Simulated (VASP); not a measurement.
Input of a VASP 6.6.1 run:

The input POSCAR:

```
Si
1.0
    2.5270000000      0.0000000000      0.0000000000
   -1.2635000000      2.1884462000      0.0000000000
    0.0000000000      0.0000000000      2.3730000000
Si
1
Direct
    0.0000000000      0.0000000000      0.0000000000
```

Contents of INCAR.step1:

```
SYSTEM = Si
PREC = Accurate
ENCUT = 550
ISMEAR = 1
SIGMA = 0.1
LREAL = .False.
LASPH = .True.
NELM = 120
GGA = PE
ALGO = Normal
EDIFF = 1E-5
LWAVE = .True.
LCHARG = .False.
GGA_COMPAT = .False.
IBRION = 2
ISIF = 3
EDIFFG = -0.005
NELMIN = 4
NSW = 100
```

Contents of INCAR.step2:

```
SYSTEM = Si
PREC = Accurate
ENCUT = 550
EDIFF = 1E-7
ISMEAR = 1
SIGMA = 0.1
LREAL = .False.
LASPH = .True.
NELM = 120
ALGO = Normal
ISIF = 3
LWAVE = .False.
LCHARG = .False.
METAGGA = R2SCAN
LMIXTAU = .True.
IBRION = 2
NSW = 50
EDIFFG = -0.01
PSTRESS = 300.0
ISTART = 1
GGA_COMPAT = .False.
NELMIN = 4
```

KPOINTS

```
Automatic mesh
0
Gamma
  13 13 12
  0 0 0
```

Potentials or basis: VASP PAW PBE potentials, release 64 (Si).

Command:

```sh
$ cat potpaw_PBE.64/Si/POTCAR > POTCAR
$ cp INCAR.step1 INCAR
$ mpirun -np 1 vasp_std > vasp.out
$ cp INCAR.step2 INCAR
$ mpirun -np 1 vasp_std > vasp.out
```

Q: Estimate the relaxed volume.

A: 12.45 Å³/atom.

Q: Estimate the band gap on the k mesh.

A: Zero (bands 2 and 3 overlap by 12.72 eV).

Final structure:
```
Si
1.0
     2.47204    0.00000    0.00000
    -1.23602    2.14085    0.00000
     0.00000    0.00000    2.35183
Si
1
Cartesian
  0.0000 0.0000 0.0000
```

Caveat: the cell is relaxed towards a set pressure, so the run minimises the enthalpy, not the energy; the PAW data sets were made with another functional, which shifts forces and pressure a little.

Run time: the r2SCAN cell relaxation behind this needed 3.2 min of wall time on one MPI rank of Intel Xeon (Emerald Rapids). The host was shared with other jobs.
